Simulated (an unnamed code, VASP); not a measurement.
**Hf in VASP and in the unnamed code**

```
Hf
1.0
     0.00000    2.23527    2.23527
     2.23527    0.00000    2.23527
     2.23527    2.23527    0.00000
Hf
1
Direct
  0.00000 0.00000 0.00000
```

Alike in both runs: task single point; functional r2SCAN; k mesh 8 × 8 × 8; occupations gaussian, width 0.1 eV; no spin polarisation.

```csv
,VASP,unnamed code
version,VASP 6.6.1,unnamed code
potentials or method,"VASP PAW PBE potentials, release 64 (Hf_pv)","scalar-relativistic, plane waves, PAW"
plane-wave cutoff (eV),550,500
valence electrons in the cell,10,26
```

```csv
,VASP,unnamed code,unnamed code less VASP
gap on the k mesh at the Fermi level (eV),none,none,-
pressure (GPa),0.2,0.7,+0.52
```

VASP's potentials were made for PBE, not for r2SCAN. A gap of «none» marks a metal or a gap that the smearing closes. VASP's potentials hold 10 valence electrons a cell and the unnamed code's 26, so a difference there can come from the potentials and not from the codes.

Spin-orbit coupling is off throughout.

Run times:

|  | VASP | unnamed code |
| --- | --- | --- |
| wall time | not given | 3.8 s |
| run on | 1 core | 2 threads |
| processor | Intel Xeon 8259CL | AMD EPYC (Zen 3) |
| launch command | `mpirun -np 1 vasp_std > vasp.out` | `dft run input.yaml --threads 2 --pin off --max-ram 5120MiB --backend cpu --events-out ev --progress --plain --runs-dir out` |

Each time is that of a single run on a host shared with other jobs, which can slow it. A time includes anything else that the run computed. The unnamed code was a development build.
